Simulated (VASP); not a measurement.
Fe, 1 atom in the cell. The structure is cubic, space group Im-3m (No. 229). Conventional cell: a = 2.786 Å, b = 2.786 Å, c = 2.786 Å, α = 90.00°, β = 90.00°, γ = 90.00°. Fe (site symmetry m-3m) has 14 Fe at 2.41 to 2.79 Å within 3.2 Å. 

- Program: VASP 6.6.1
- Task: single point
- Functional: PBEsol
- Potentials or basis: VASP PAW PBE potentials, release 64 (Fe)
- Cutoff: 600 eV
- k mesh: 12 × 12 × 12
- Occupations: methfessel-paxton, width 0.05 eV
- Spin: collinear spin, ferromagnetic start
- Starting moments: [3.5] μB
- Dipole correction: no
- Further INCAR settings: ALGO = Normal; EDIFF = 1e-06; NBANDS = 14

Potentials or basis: VASP PAW PBE potentials, release 64 (Fe).

Launch:

```bash
$ cat potpaw_PBE.64/Fe/POTCAR > POTCAR
$ mpirun -np 1 vasp_std > vasp.out
```

Hardware: 1 thread of AMD EPYC 7R13 Processor (Zen 3) (shared host).

Problem. Estimate the wall time of this run.

Solution. Wall time 19 s on 1 thread of AMD EPYC 7R13 Processor (Zen 3) (shared host), peak memory 0.11 GiB. Counts: scf iterations 13, k points 72.
